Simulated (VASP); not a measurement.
# AlRu (Pm-3m) in VASP: further runs

AlRu is run at these levels: LDA; tasks: single point.

Everything below comes from runs of VASP 6.6.1. Logs are shortened: lines on timing, memory, paths and dates and some standing lists are left out, and cuts for length are marked.

## 1. The cell of the first run

The structure is cubic, space group Pm-3m (No. 221). The conventional cell has a = 2.936 Å, b = 2.936 Å, c = 2.936 Å, α = 90.00°, β = 90.00°, γ = 90.00°. Within 3.4 Å of Al (site symmetry m-3m) lie 8 Ru at 2.54 Å and 6 Al at 2.94 Å. Ru (site symmetry m-3m) has 8 Al at 2.54 Å and 6 Ru at 2.94 Å within 3.4 Å.

## 2. Single point, LDA (12.65 Å³/atom)

INCAR reads:

```
SYSTEM = AlRu
PREC = Accurate
ENCUT = 520
EDIFF = 1E-6
ISMEAR = -1
SIGMA = 0.15
LREAL = .FALSE.
LASPH = .TRUE.
NELM = 100
ALGO = Normal
ISIF = 2
LWAVE = .FALSE.
LCHARG = .FALSE.
NBANDS = 16
```

KPOINTS reads:

```
regular mesh
0
G
  14 14 14
  0 0 0
```

POSCAR reads:

```
AlRu
1.0
    2.9358193035      0.0000000000      0.0000000000
    0.0000000000      2.9358193035      0.0000000000
    0.0000000000      0.0000000000      2.9358193035
Al Ru
1 1
Direct
    0.0000000000      0.0000000000      0.0000000000
    0.5000000000      0.5000000000      0.5000000000
```

Potentials or basis: VASP PAW LDA potentials, release 64 (Al, Ru_pv).

Started as:

```sh
$ cat potpaw_LDA.64/Al/POTCAR potpaw_LDA.64/Ru_pv/POTCAR > POTCAR
$ mpirun -np 1 vasp_std > vasp.out
```

OUTCAR:

```text
SYSTEM = AlRu
   PREC = Accurate
   ENCUT = 520
   EDIFF = 1E-6
   ISMEAR = -1
   LREAL = .FALSE.
   LASPH = .TRUE.
   NELM = 100
   ISIF = 2

 ion  position               nearest neighbor table
   1  0.000  0.000  0.000-   2 2.54   2 2.54   2 2.54   2 2.54   2 2.54   2 2.54   2 2.54   2 2.54

   2  0.500  0.500  0.500-   1 2.54   1 2.54   1 2.54   1 2.54   1 2.54   1 2.54   1 2.54   1 2.54

  LATTYP: Found a simple cubic cell.
 ALAT       =     2.9358193035

  Lattice vectors:

 A1 = (   2.9358193035,   0.0000000000,   0.0000000000)
 A2 = (   0.0000000000,   2.9358193035,   0.0000000000)
 A3 = (   0.0000000000,   0.0000000000,   2.9358193035)

Analysis of symmetry for initial positions (statically):
=====================================================================
 Subroutine PRICEL returns:
 Original cell was already a primitive cell.

 Routine SETGRP: Setting up the symmetry group for a
 simple cubic supercell.

 Subroutine GETGRP returns: Found 48 space group operations
 (whereof 48 operations were pure point group operations)
 out of a pool of 48 trial point group operations.

The static configuration has the point symmetry O_h .

Analysis of symmetry for dynamics (positions and initial velocities):
=====================================================================
 Subroutine PRICEL returns:
 Original cell was already a primitive cell.

 Routine SETGRP: Setting up the symmetry group for a
 simple cubic supercell.

 Subroutine GETGRP returns: Found 48 space group operations
 (whereof 48 operations were pure point group operations)
 out of a pool of 48 trial point group operations.

The dynamic configuration has the point symmetry O_h .

 Subroutine INISYM returns: Found 48 space group operations
 (whereof 48 operations are pure point group operations),
 and found     1 'primitive' translations

----------------------------------------------------------------------------------------

                                     Primitive cell

  volume of cell :      25.3039

  direct lattice vectors                    reciprocal lattice vectors
     2.935819304  0.000000000  0.000000000     0.340620419  0.000000000  0.000000000
     0.000000000  2.935819304  0.000000000     0.000000000  0.340620419  0.000000000
     0.000000000  0.000000000  2.935819304     0.000000000  0.000000000  0.340620419

  length of vectors
     2.935819304  2.935819304  2.935819304     0.340620419  0.340620419  0.340620419

[... 79 lines left out ...]
   NELM   =    100;   NELMIN=  2; NELMDL= -5     # of ELM steps
   EDIFF  = 0.1E-05   stopping-criterion for ELM
   LREAL  =      F    real-space projection
   EDIFFG = 0.1E-04   stopping-criterion for IOM
   NSW    =      0    number of steps for IOM
   IBRION =     -1    ionic relax: 0-MD 1-quasi-New 2-CG
   NFREE  =      0    steps in history (QN), initial steepest desc. (CG)
   ISIF   =      2    stress and relaxation
   ISYM   =      2    0-nonsym 1-usesym 2-fastsym
   POTIM  = 0.5000    time-step for ionic-motion
   TEBEG  =    0.0;   TEEND  =   0.0 temperature during run
   PSTRESS=    0.0 pullay stress
   NELECT =      17.0000    total number of electrons
   NUPDOWN=      -1.0000    fix difference up-down
   EMIN   =  10.00;   EMAX   =-10.00  energy-range for DOS
   EFERMI =   0.00;   METHOD = LEGACY
   ISMEAR =    -1;   SIGMA  =   0.15  broadening in eV -4-tet -1-fermi 0-gaus
   EFERMI_NEDOS =   21; number of points for ismear=-14 and -15
   IALGO  =     38    algorithm
   IMIX   =      4    mixing-type and parameters
     AMIX     =   0.40;   BMIX     =  1.00
     AMIX_MAG =   1.60;   BMIX_MAG =  1.00
  volume/ion in A,a.u.               =      12.65        85.38
  Fermi-wavevector in a.u.,A,eV,Ry     =   1.433822  2.709530 27.971465  2.055845
  Thomas-Fermi vector in A             =   2.553298
   LORBIT       =      0    0 simple, 1 ext, 2 COOP (PROOUT), +10 PAW based schemes
   GGA     = CA    functional components
   LHFCALC =     F    Hartree Fock is set to
   AEXX    =    0.0000 exact exchange contribution
   IVDW    =     0    specifies the selected vdW correction
   LEPSILON=     F    determine dielectric tensor
   LRPA    =     F    only Hartree local field effects (RPA)
 non-spin polarized calculation
  energy-cutoff  :      520.00
  volume of cell :       25.30
 maximum number of plane-waves:       707
 NGX is ok and might be reduce to    24

 number of electron      17.0000002 magnetization

 Free energy of the ion-electron system (eV)
  ---------------------------------------------------
  ext. energy  EPLUGINS =         0.00000000
  ---------------------------------------------------
  free energy    TOTEN  =       -16.22588691 eV

  energy without entropy =      -16.11902641  energy(sigma->0) =      -16.17245666

 E-fermi :  11.3678     XC(G=0): -13.0851

 val. band max:       11.3551714395   @ k =   0.3571   0.1429   0.0000
 cond. band min:      11.3821681298   @ k =   0.0714   0.0714   0.0000
 fundamental gap:      0.0269966903
 Fermi energy:        11.3677668618

 k-point     1 :       0.0000    0.0000    0.0000
  band No.  band energies     occupation
      1     -30.2485      2.00000
      2     -30.2485      2.00000
      3     -30.2485      2.00000
      4       1.3424      2.00000
      5       7.4247      2.00000
      6       7.4247      2.00000
[... 433 lines left out ...]
      3     -30.2212      2.00000
      4       4.3009      2.00000
      5       7.1665      2.00000
      6       8.5697      2.00000
[... 8 lines left out ...]
     15      24.4061      0.00000
     16      26.0743      0.00000

 [... further k-points ...]

------------------------ aborting loop because EDIFF is reached ----------------------------------------

  FORCE on cell =-STRESS in cart. coord.  units (eV):
  Direction    XX          YY          ZZ          XY          YZ          ZX
  --------------------------------------------------------------------------------------
  -------------------------------------------------------------------------------------
  Total        0.8691795      0.8691795      0.8691795      0.0000000      0.0000000      0.0000000
  in kB       55.0341282     55.0341282     55.0341282      0.0000000      0.0000000      0.0000000
  external PRESSURE =      55.0341282 kB  Pullay stress =       0.0000000 kB

 VOLUME and BASIS-vectors are now :
 -----------------------------------------------------------------------------
  energy-cutoff  :      520.00
  volume of cell :       25.30
      direct lattice vectors                 reciprocal lattice vectors
     2.935819304  0.000000000  0.000000000     0.340620419  0.000000000  0.000000000
     0.000000000  2.935819304  0.000000000     0.000000000  0.340620419  0.000000000
     0.000000000  0.000000000  2.935819304     0.000000000  0.000000000  0.340620419

 POSITION                                       TOTAL-FORCE (eV/Angst)
 -----------------------------------------------------------------------------------
      0.00000      0.00000      0.00000         0.000000      0.000000      0.000000
      1.46791      1.46791      1.46791         0.000000      0.000000      0.000000
 -----------------------------------------------------------------------------------
    total drift:                                0.000000     -0.000000     -0.000000

  FREE ENERGIE OF THE ION-ELECTRON SYSTEM (eV)
  ---------------------------------------------------
  free  energy   TOTEN  =       -16.2258869061 eV

  energy  without entropy=      -16.1190264056  energy(sigma->0) =      -16.17245666
```

OSZICAR:

```text
N       E                     dE             d eps       ncg     rms          rms(c)
DAV:   1     0.115768585161E+03    0.11577E+03   -0.91613E+03  3944   0.100E+03
DAV:   2    -0.150378006516E+02   -0.13081E+03   -0.12452E+03  4568   0.296E+02
DAV:   3    -0.169148571154E+02   -0.18771E+01   -0.18707E+01  5048   0.372E+01
DAV:   4    -0.169257865518E+02   -0.10929E-01   -0.10916E-01  4592   0.306E+00
DAV:   5    -0.169259032310E+02   -0.11668E-03   -0.11658E-03  4600   0.305E-01    0.140E+01
DAV:   6    -0.163143326689E+02    0.61157E+00   -0.21812E+00  4048   0.161E+01    0.256E+00
DAV:   7    -0.162461353926E+02    0.68197E-01   -0.15296E-01  4016   0.453E+00    0.243E+00
DAV:   8    -0.162260847165E+02    0.20051E-01   -0.18420E-02  4520   0.973E-01    0.206E-01
DAV:   9    -0.162259042271E+02    0.18049E-03   -0.26334E-04  4632   0.138E-01    0.132E-01
DAV:  10    -0.162258873697E+02    0.16857E-04   -0.20111E-05  4408   0.478E-02    0.685E-03
DAV:  11    -0.162258869061E+02    0.46367E-06   -0.80434E-07  3504   0.102E-02
   1 F= -.16225887E+02 E0= -.16172457E+02  d E =-.106861E+00
```

stdout:

```text
POSCAR found type information on POSCAR AlRu
 POSCAR found :  2 types and       2 ions
 scaLAPACK will be used
 LDA part: xc-table for (Slater(with rela. corr.)+CA(PZ))
 , standard interpolation
 POSCAR, INCAR and KPOINTS ok, starting setup
 FFT: planning ... GRIDC
 FFT: planning ... GRID_SOFT
 FFT: planning ... GRID
 WAVECAR not read
 entering main loop
```

Wall time 10 s (1 thread of Intel Xeon 6975P-C (Granite Rapids), shared host); peak memory 0.16 GiB.

Results:

```yaml
Free_energy: -16.2259 eV
Pressure: 5.5 GPa
Band_gap_on_the_k_mesh: zero (an odd number of electrons rules out a gap without spin polarisation)
```

Levels at points of the mesh, in eV from the Fermi level:
```tsv
k point	band 5	band 6	band 7	band 8	band 9	band 10	band 11	band 12	band 13	band 14
(0.00, 0.00, 0.00)	-3.94	-3.94	0.17	0.17	0.17	6.27	6.27	6.27	11.34	11.34
(0.50, 0.00, 0.00)	-5.59	-3.08	-1.76	-1.76	0.46	2.45	7.42	11.24	11.24	11.65
(0.50, 0.50, 0.00)	-3.36	-1.41	-1.41	-1.31	-1.31	1.63	5.62	6.79	10.88	11.65
(0.50, 0.50, 0.50)	-4.98	-4.98	1.73	1.73	2.80	4.24	4.24	4.24	9.08	9.08
```

Caveat: the cell stands under pressure.

## 3. Single point, LDA

This run uses another cell than the first one, of 12.91 Å³/atom.

INCAR reads:

```
PREC = Accurate
ENCUT = 520
EDIFF = 1E-6
ISMEAR = -1
SIGMA = 0.15
LREAL = False
LASPH = True
NELM = 80
ALGO = Normal
ISIF = 2
LWAVE = False
LCHARG = False
NBANDS = 16
```

KPOINTS reads:

```
regular mesh
0
Gamma
  14 14 14
```

POSCAR reads:

```
AlRu
1.0
    2.9556565221      0.0000000000      0.0000000000
    0.0000000000      2.9556565221      0.0000000000
    0.0000000000      0.0000000000      2.9556565221
Al Ru
1 1
Direct
    0.0000000000      0.0000000000      0.0000000000
    0.5000000000      0.5000000000      0.5000000000
```

Potentials or basis: VASP PAW LDA potentials, release 64 (Al, Ru_pv).

Started as:

```sh
$ cat potpaw_LDA.64/Al/POTCAR potpaw_LDA.64/Ru_pv/POTCAR > POTCAR
$ mpirun -np 1 vasp_std > vasp.out
```

Run time: 11 s. Hardware: 1 thread of Intel Xeon 6975P-C (Granite Rapids), shared host; peak memory 0.16 GiB.

It converged, with:

```yaml
Free_energy: -16.2359 eV
Pressure: 0.6 GPa
Band_gap_on_the_k_mesh: zero (an odd number of electrons rules out a gap without spin polarisation)
```

Levels at points of the mesh, in eV from the Fermi level:
| k point | band 6 | band 7 | band 8 | band 9 | band 10 | band 11 | band 12 | band 13 |
| --- | --- | --- | --- | --- | --- | --- | --- | --- |
| (0.00, 0.00, 0.00) | -3.83 | 0.17 | 0.17 | 0.17 | 6.17 | 6.17 | 6.17 | 11.22 |
| (0.50, 0.00, 0.00) | -2.99 | -1.72 | -1.72 | 0.44 | 2.37 | 7.44 | 11.14 | 11.14 |
| (0.50, 0.50, 0.00) | -1.40 | -1.40 | -1.27 | -1.27 | 1.57 | 5.48 | 6.57 | 10.72 |
| (0.50, 0.50, 0.50) | -4.87 | 1.67 | 1.67 | 2.67 | 4.19 | 4.19 | 4.19 | 8.89 |

The gap in the log of VASP goes by the Fermi energy; the results here count the filled bands.